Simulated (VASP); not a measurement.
NbAs, 2 atoms in the cell. Symmetry: F-43m, No. 216, cubic system. The conventional cell has a = 5.852 Å, b = 5.852 Å, c = 5.852 Å, α = 90.00°, β = 90.00°, γ = 90.00°. Within 3.3 Å of Nb (site symmetry -43m) lie 4 As at 2.53 Å. As (site symmetry -43m) has 4 Nb at 2.53 Å within 3.3 Å. 

| Property | Result |
| --- | --- |
| Program | VASP 6.6.1 |
| Task | single point |
| Functional | r2SCAN |
| Potentials or basis | VASP PAW PBE potentials, release 64 (Nb_sv, As_d) |
| Cutoff | 570 eV |
| k mesh | 12 × 12 × 12 |
| Occupations | gaussian, width 0.1 eV |
| Spin | collinear spin |
| Starting moments | [1.45, -0.1] μB |
| Fixed moment | 2 μB |
| Dipole correction | no |
| Further INCAR settings | ALGO = Normal; EDIFF = 1e-06; NBANDS = 25 |

Potentials or basis: VASP PAW PBE potentials, release 64 (Nb_sv, As_d).

The run is started by

```bash
$ cat potpaw_PBE.64/Nb_sv/POTCAR potpaw_PBE.64/As_d/POTCAR > POTCAR
$ cp INCAR.step1 INCAR
$ mpirun -np 1 vasp_std > vasp.out
$ cp INCAR.step2 INCAR
$ mpirun -np 1 vasp_std > vasp.out
```

Hardware: 1 thread of Intel(R) Xeon(R) Platinum 8488C (Sapphire Rapids), with other jobs on the host.

Problem. Estimate the wall time of this run.

Solution. Wall time 5.2 min on 1 thread of Intel(R) Xeon(R) Platinum 8488C (Sapphire Rapids) (shared host), peak memory 0.32 GiB. Counts: k points 72.
